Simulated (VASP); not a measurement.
# Al3Cu: relaxation of cell and atoms with r2SCAN

Crystal: Al3Cu.

```
Al Cu
1.0
     2.77840    0.00000    0.00000
     0.00000    2.77840    0.00000
     0.00000    0.00000    7.51340
Al Cu
3 1
Direct
  0.00000 0.00000 0.50000
  0.50000 0.50000 0.22612
  0.50000 0.50000 0.77388
  0.00000 0.00000 0.00000
```

```json
{
  "Program": "VASP 6.6.1",
  "Task": "relaxation of cell and atoms",
  "Functional": "r2SCAN",
  "Potentials or basis": "VASP PAW PBE potentials, release 64 (Al, Cu)",
  "Cutoff": "600 eV",
  "k mesh": "16 × 16 × 6",
  "Occupations": "fermi-dirac, width 0.1 eV",
  "Spin": "no spin polarisation",
  "Dipole correction": "no",
  "Further INCAR settings": "ALGO = Normal; EDIFF = 1e-07; IBRION = 2; EDIFFG = -0.01; NSW = 80; ISIF = 3"
}
```

```json
{
  "Relaxed volume": "14.57 Å³/atom",
  "Relaxed cell": "a = 2.775 Å, b = 2.775 Å, c = 7.569 Å, α = 90.00°, β = 90.00°, γ = 90.00°",
  "Space group after relaxing (to 0.1 Å)": "P4/mmm (No. 123)",
  "Energy gained by relaxing": "0.9 meV/atom",
  "Ionic steps": "8",
  "Pressure after relaxing": "0.0 GPa",
  "Band gap on the k mesh": "zero (bands 10 and 11 overlap by 6.46 eV)"
}
```

Step by step:
```csv
step,energy change (eV),largest force (eV/Å),pressure (GPa),volume (Å³)
1,0.0000,0.1179,0.34,58.00
2,-0.0022,0.0887,-0.11,58.26
3,-0.0027,0.0553,-0.61,58.57
4,-0.0028,0.0635,-0.48,58.49
5,-0.0036,0.0120,0.13,58.21
6,-0.0036,0.0194,0.04,58.25
7,-0.0037,0.0106,0.03,58.26
8,-0.0037,0.0012,0.02,58.27
```

Final structure:
```
Al Cu
1.0
     2.77469    0.00000    0.00000
     0.00000    2.77469    0.00000
     0.00000    0.00000    7.56860
Al Cu
3 1
Cartesian
  0.0000 0.0000 3.7843
  1.3873 1.3873 1.6915
  1.3873 1.3873 5.8771
  0.0000 0.0000 0.0000
```

Levels at points of the mesh, in eV from the Fermi level:
```csv
k point,band 8,band 9,band 10,band 11,band 12,band 13
"(0.00, 0.00, 0.00)",-3.38,-1.95,0.60,6.62,7.12,7.12
"(0.50, 0.00, 0.00)",-3.83,-3.67,-2.46,-1.94,2.80,4.09
"(0.50, 0.50, 0.00)",-0.54,-0.36,0.13,0.13,0.47,0.47
"(0.00, 0.00, 0.50)",-3.72,-3.38,4.38,5.94,6.61,7.69
"(0.50, 0.00, 0.50)",-3.67,-2.78,-1.10,-1.02,0.08,0.94
"(0.50, 0.50, 0.50)",-1.84,-1.84,-0.58,-0.55,0.60,1.94
```

Wall time 89 min on 1 thread of Oxide Virtual Turin-like Processor, on a shared host, peak memory 0.32 GiB.

Caveat: the PAW data sets were made with another functional, which shifts forces and pressure a little.
